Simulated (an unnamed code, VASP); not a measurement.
# One calculation of Te2Mo, two programs

```
CELL_PARAMETERS angstrom
3.54150 0.00000 0.00000
-1.77075 3.06703 0.00000
0.00000 0.00000 14.06614
ATOMIC_POSITIONS crystal
Te 0.33333 0.66667 0.62148
Te 0.66667 0.33333 0.12148
Te 0.33333 0.66667 0.87852
Te 0.66667 0.33333 0.37852
Mo 0.33333 0.66667 0.25000
Mo 0.66667 0.33333 0.75000
```

Change from the starting cell: volume scaled by 1.02, ions relaxed.

Alike in both runs: functional PBE; k mesh 14 × 14 × 3; occupations fermi-dirac, width 0.02 eV; no spin polarisation.

The unnamed code relaxed the structure, and its values are those at the end. VASP's run is a single point on that final structure, the one shown.

```csv
,VASP,unnamed code
version,VASP 6.6.1,unnamed code
potentials or method,"VASP PAW PBE potentials, release 64 (Te, Mo_sv)","plane-wave PAW, scalar-relativistic"
plane-wave cutoff (eV),520,420
valence electrons in the cell,52,92
```

```tsv
	VASP	unnamed code	unnamed code less VASP
gap on the k mesh at the Fermi level (eV)	0.75	0.76	+0.005
pressure (GPa)	1.3	1.3	-0.01
rms of the force components (eV/Å)	0.007	0.000	-0.0064
```

VASP's potentials hold 52 valence electrons a cell and the unnamed code's 92, so a difference there can come from the potentials and not from the codes. The unnamed code's warnings: stress scf threshold loose.

Spin-orbit coupling is off throughout.

Run times:

|  | unnamed code | VASP |
| --- | --- | --- |
| wall time | 49 s | not given |
| run on | 1 thread | 1 core |
| processor | Intel Xeon 6975P-C (Granite Rapids) | AMD EPYC 9R45 (Zen 5) |
| launch command | `dft run input.yaml --threads 1 --pin off --max-ram 3072MiB --backend cpu --events-out ev --progress --plain --runs-dir out` | `mpirun -np 1 vasp_std > vasp.out` |

Each time is that of a single run on a host shared with other jobs, which can slow it. The unnamed code's time covers its whole relaxation, of 4 steps. The unnamed code was a development build.
